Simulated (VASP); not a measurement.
Write the native input for VASP 6.6.1 that does the following.

```yaml
Task: relaxation of cell and atoms
Functional: PBE
Potentials_or_basis: VASP PAW PBE potentials, release 64 (Zr_sv, C)
Cutoff: 600 eV
k_mesh: 10 × 10 × 10
Occupations: fermi-dirac, width 0.05 eV
Spin: no spin polarisation
Dipole_correction: no
Further_INCAR_settings: ALGO = Normal; EDIFF = 1e-07; IBRION = 2; EDIFFG = -0.01; NSW = 60; ISIF = 3
```

The structure of ZrC lies in POSCAR:

```
ZrC
1.0
    0.0000000000      2.3650000000      2.3650000000
    2.3650000000      0.0000000000      2.3650000000
    2.3650000000      2.3650000000      0.0000000000
Zr C
1 1
Direct
    0.5000000000      0.5000000000      0.5000000000
    0.0000000000      0.0000000000      0.0000000000
```

One way to write it, as run:

INCAR

```
SYSTEM = ZrC
ALGO = Normal ; EDIFF = 1E-7
EDIFFG = -0.01 ; ENCUT = 600
GGA = PE ; GGA_COMPAT = .FALSE.
IBRION = 2 ; ISIF = 3
ISMEAR = -1 ; LASPH = .TRUE.
LCHARG = .FALSE. ; LREAL = .FALSE.
LWAVE = .FALSE. ; NELM = 120
NELMIN = 4 ; NSW = 60
PREC = Accurate ; SIGMA = 0.05
```

KPOINTS

```
k-points
0
G
  10 10 10
  0 0 0
```

Potentials or basis: VASP PAW PBE potentials, release 64 (Zr_sv, C).

Command:

```bash
$ cat potpaw_PBE.64/Zr_sv/POTCAR potpaw_PBE.64/C/POTCAR > POTCAR
$ mpirun -np 1 vasp_std > vasp.out
```

It gave:

| Item | Value |
| --- | --- |
| Relaxed volume | 13.06 Å³/atom |
| Relaxed cell | a = 3.330 Å, b = 3.330 Å, c = 3.330 Å, α = 60.00°, β = 60.00°, γ = 60.00° |
| Space group after relaxing (to 0.1 Å) | Fm-3m (No. 225) |
| Energy gained by relaxing | 1.5 meV/atom |
| Ionic steps | 3 |
| Pressure after relaxing | 0.0 GPa |
| Band gap on the k mesh | zero (bands 8 and 9 overlap by 1.26 eV) |

Run time: 88 s on 1 thread of Intel Xeon 8259CL, with other jobs on the host, peak memory 0.18 GiB.
